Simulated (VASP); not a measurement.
# HfO2 (P1) in VASP: a series of runs, part 2 of 2

VASP 6.6.1.

### 3 Single point, PBE

File INCAR:

```
SYSTEM = HfO2
PREC = Accurate ; ENCUT = 520
EDIFF = 1E-6 ; ISMEAR = 0
SIGMA = 0.05 ; LREAL = .False.
LASPH = .True. ; NELM = 80
ALGO = Normal ; ISIF = 2
LWAVE = .False. ; LCHARG = .False.
GGA = PE ; NBANDS = 56
```

File KPOINTS:

```
Automatic mesh
0
Gamma
  4 4 4
  0 0 0
```

File POSCAR:

```
HfO2
1.0
    5.1077806465      0.0435964916     -0.0389188060
    0.0439302901      5.2744993762     -0.0336333362
   -0.8965435902     -0.0414920747      5.2739945842
Hf O
4 8
Direct
    0.2768718472      0.0428842984      0.2081671824
    0.7231770668      0.5463538057      0.2900674317
    0.7230769532      0.9570770095      0.7918636877
    0.2767961112      0.4535659053      0.7099503586
    0.4461559675      0.7588576267      0.4775301598
    0.5508044324      0.2580968850      0.0237895428
    0.5539713592      0.2412324312      0.5225066674
    0.4490965888      0.7417472321      0.9762288064
    0.0689802662      0.3334126288      0.3447503443
    0.9312397992      0.8337720462      0.1561771034
    0.9311758486      0.6667118707      0.6551796608
    0.0686537596      0.1662882606      0.8437890550
```

Potentials or basis: VASP PAW PBE potentials, release 64 (Hf_pv, O).

On the command line:

```console
cat potpaw_PBE.64/Hf_pv/POTCAR potpaw_PBE.64/O/POTCAR > POTCAR
mpirun -np 1 vasp_std > vasp.out
```

OUTCAR:

```text
SYSTEM = HfO2
   PREC = Accurate
   ENCUT = 520
   EDIFF = 1E-6
   ISMEAR = 0
   LREAL = .False.
   LASPH = .True.
   NELM = 80
   ISIF = 2
   GGA = PE

 ion  position               nearest neighbor table
   1  0.277  0.043  0.208-   9 2.05  10 2.07  12 2.16   5 2.16   6 2.19   7 2.26   8 2.26   3 3.31
                             4 3.42   2 3.43   4 3.46   3 3.47   2 3.50   3 3.56
   2  0.723  0.546  0.290-   9 2.06  10 2.07  11 2.15   6 2.16   5 2.16   8 2.24   7 2.32   4 3.32
                             3 3.42   1 3.43   3 3.46   1 3.50   4 3.51   4 3.55
   3  0.723  0.957  0.792-  11 2.05  12 2.07  10 2.15   7 2.16   8 2.19   5 2.25   6 2.26   1 3.31
                             2 3.42   4 3.43   2 3.46   1 3.47   4 3.50   1 3.56
   4  0.277  0.454  0.710-  11 2.06  12 2.07   9 2.15   8 2.16   7 2.16   6 2.24   5 2.32   2 3.32
                             1 3.42   3 3.43   1 3.46   3 3.50   2 3.51   2 3.55
   5  0.446  0.759  0.478-   1 2.16   2 2.16   3 2.25   4 2.32
   6  0.551  0.258  0.024-   2 2.16   1 2.19   4 2.24   3 2.26
   7  0.554  0.241  0.523-   3 2.16   4 2.16   1 2.26   2 2.32
   8  0.449  0.742  0.976-   4 2.16   3 2.19   2 2.24   1 2.26
   9  0.069  0.333  0.345-   1 2.05   2 2.06   4 2.15
  10  0.931  0.834  0.156-   1 2.07   2 2.07   3 2.15
  11  0.931  0.667  0.655-   3 2.05   4 2.06   2 2.15
  12  0.069  0.166  0.844-   4 2.07   3 2.07   1 2.16

  LATTYP: Found a triclinic cell.
 ALAT       =     5.1081149615
 B/A-ratio  =     1.3152936216
 C/A-ratio  =     1.0326293720
 COS(alpha) =     0.0005651182
 COS(beta)  =     0.0169106669
 COS(gamma) =     0.6208211804

  Lattice vectors:

 A1 = (  -5.1077806465,  -0.0435964916,   0.0389188060)
 A2 = (  -4.2112370563,  -0.0021044169,  -5.2350757782)
 A3 = (  -0.0439302901,  -5.2744993762,   0.0336333362)

Analysis of symmetry for initial positions (statically):
=====================================================================
 Subroutine PRICEL returns:
 Original cell was already a primitive cell.

 Routine SETGRP: Setting up the symmetry group for a
 triclinic supercell.

 Subroutine GETGRP returns: Found  1 space group operations
[... 170 lines left out ...]
  energy-cutoff  :      520.00
  volume of cell :      141.89
 maximum number of plane-waves:      3848
 NGX is ok and might be reduce to    40
   NGX = 19   NGY = 19   NGZ = 19

 number of electron      88.0000009 magnetization

 Free energy of the ion-electron system (eV)
  ---------------------------------------------------
  ext. energy  EPLUGINS =         0.00000000
  ---------------------------------------------------
  free energy    TOTEN  =      -122.00042113 eV

  energy without entropy =     -122.00042113  energy(sigma->0) =     -122.00042113

 E-fermi :   3.1199     XC(G=0): -11.2971

 val. band max:        2.8857149621   @ k =   0.0000   0.0000   0.0000
 cond. band min:       6.8582252229   @ k =   0.5000   0.0000  -0.0000
 fundamental gap:      3.9725102608
 Fermi energy:         3.1199312122

 k-point     1 :       0.0000    0.0000    0.0000
  band No.  band energies     occupation
      1     -26.7303      2.00000
      2     -26.6920      2.00000
      3     -26.6639      2.00000
      4     -26.5086      2.00000
      5     -26.4481      2.00000
      6     -26.4093      2.00000
[... 1405 lines left out ...]
     55      10.1605      0.00000
     56      10.4067      0.00000

 [... further k-points ...]

------------------------ aborting loop because EDIFF is reached ----------------------------------------

  FORCE on cell =-STRESS in cart. coord.  units (eV):
  Direction    XX          YY          ZZ          XY          YZ          ZX
  --------------------------------------------------------------------------------------
  -------------------------------------------------------------------------------------
  Total       -0.7608694     -4.9789948     -2.7620123     -1.9690180      1.0096663      1.0073513
  in kB       -8.5916964    -56.2225413    -31.1884946    -22.2340452     11.4010981     11.3749566
  external PRESSURE =     -32.0009108 kB  Pullay stress =       0.0000000 kB

 VOLUME and BASIS-vectors are now :
 -----------------------------------------------------------------------------
  energy-cutoff  :      520.00
  volume of cell :      141.89
      direct lattice vectors                 reciprocal lattice vectors
     5.107780647  0.043596492 -0.038918806     0.196045716 -0.001420389  0.033315278
     0.043930290  5.274499376 -0.033633336    -0.001609120  0.189612623  0.001218199
    -0.896543590 -0.041492075  5.273994584     0.001436434  0.001198717  0.189863214

 POSITION                                       TOTAL-FORCE (eV/Angst)
 -----------------------------------------------------------------------------------
      1.22945      0.22963      1.08565        -0.054042      0.020013     -0.054268
      3.45777      2.90124      1.48329         0.058555      0.024943      0.056215
      3.02542      5.04677      4.11595         0.056983     -0.020166      0.050883
      0.79724      2.37494      3.71825        -0.058003     -0.021001     -0.055113
      1.88408      4.00223      2.47560         0.056345      0.013266     -0.018949
      2.80340      1.38436      0.09535        -0.042903      0.005840     -0.001155
      2.37171      1.27485      2.72602        -0.059466     -0.014499      0.018360
      1.45124      3.89142      5.10620         0.046603     -0.003420      0.002334
      0.05790      1.74729      1.80431         0.006669     -0.001628      0.037339
      4.65318      4.43185      0.75939        -0.004401      0.003530     -0.040226
      4.19813      3.52998      3.39675        -0.012130     -0.000423     -0.037744
     -0.39852      0.84507      4.44187         0.005790     -0.006454      0.042326
 -----------------------------------------------------------------------------------
    total drift:                                0.000001     -0.000006      0.000019

  FREE ENERGIE OF THE ION-ELECTRON SYSTEM (eV)
  ---------------------------------------------------
  free  energy   TOTEN  =      -122.0004211259 eV

  energy  without entropy=     -122.0004211259  energy(sigma->0) =     -122.00042113
```

Run time: 4.1 min. Hardware: 1 thread of Intel Xeon Platinum 8259CL at 2.50GHz (Skylake/Cascade Lake), shared host; peak memory 0.36 GiB.

What came out:

| Quantity | Value |
| --- | --- |
| Free energy | -122.0004 eV |
| Pressure | -3.2 GPa |
| Largest force | 0.085 eV/Å |
| Band gap on the k mesh | 3.97 eV (least direct gap 4.08 eV) |

Forces on the atoms (eV/Å):
```
Hf  -0.054  0.020 -0.054
Hf   0.059  0.025  0.056
Hf   0.057 -0.020  0.051
Hf  -0.058 -0.021 -0.055
O    0.056  0.013 -0.019
O   -0.043  0.006 -0.001
O   -0.059 -0.014  0.018
O    0.047 -0.003  0.002
O    0.007 -0.002  0.037
O   -0.004  0.004 -0.040
O   -0.012  0.000 -0.038
O    0.006 -0.006  0.042
```

Caveat: the cell stands under tension; spin-orbit coupling is left out, which moves the levels of the heavy elements. A k mesh can miss the band edges.
